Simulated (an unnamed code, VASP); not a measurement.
## Ge in VASP and in the unnamed code

```
Ge
1.0
     0.00000    2.81463    2.82877
     2.84291    0.00000    2.82877
     2.84291    2.81463    0.00000
Ge
2
Cartesian
  2.8429 2.8146 2.8288
  4.2644 4.2219 4.2432
```

Change from the starting cell: strain +0.0050 x Voigt [1, -1, 0, 0, 0, 0], atoms carried along.

Alike in both runs: task single point; functional PBE; k mesh 14 × 14 × 14; occupations gaussian, width 0.15 eV; no spin polarisation.

|  | VASP | unnamed code |
| --- | --- | --- |
| version | VASP 6.6.1 | unnamed code |
| potentials or method | VASP PAW PBE potentials, release 64 (Ge_d) | scalar-relativistic, plane waves, PAW |
| plane-wave cutoff (eV) | 520 | 420 |
| valence electrons in the cell | 28 | 28 |

|  | VASP | unnamed code | unnamed code less VASP |
| --- | --- | --- | --- |
| gap on the k mesh at the Fermi level (eV) | none | none | - |
| pressure (GPa) | 3.6 | 3.7 | +0.09 |
| traceless stress, the component that is largest in VASP (GPa) | -0.35 | -0.35 | 0.000 |

A gap of «none» marks a metal or a gap that the smearing closes.
